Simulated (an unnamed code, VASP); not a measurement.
# One calculation of MgO, two programs

```xyz
4
Lattice="3.2882 0.0000 0.0000 -1.6441 2.8477 0.0000 0.0000 0.0000 5.2594" Properties=species:S:1:pos:R:3 pbc="T T T"
Mg    0.0000    1.8985   -0.0216
Mg    1.6441    0.9492    2.6081
O     0.0000    1.8985    1.9939
O     1.6441    0.9492    4.6236
```

Change from the starting cell: uniaxial_z strain +4.5%.

Alike in both runs: task single point; functional HSE06; k mesh 6 × 6 × 4; no spin polarisation.

|  | VASP | unnamed code |
| --- | --- | --- |
| version | VASP 6.6.1 | unnamed code |
| potentials or method | VASP PAW PBE potentials, release 64 (Mg, O) | plane waves, PAW |
| plane-wave cutoff (eV) | 520 | 420 |
| occupations | gaussian, width 0.01 eV | fixed |
| valence electrons in the cell | 16 | 32 |

```csv
,VASP,unnamed code,unnamed code less VASP
gap on the k mesh at the Fermi level (eV),5.02,5.05,+0.029
pressure (GPa),-4.7,-4.6,+0.14
"traceless stress, the component that is largest in VASP (GPa)",-1.78,-1.78,+0.004
```

VASP's potentials hold 16 valence electrons a cell and the unnamed code's 32, so a difference there can come from the potentials and not from the codes. The unnamed code's warnings: stress exchange threshold loose, stress scf threshold loose.
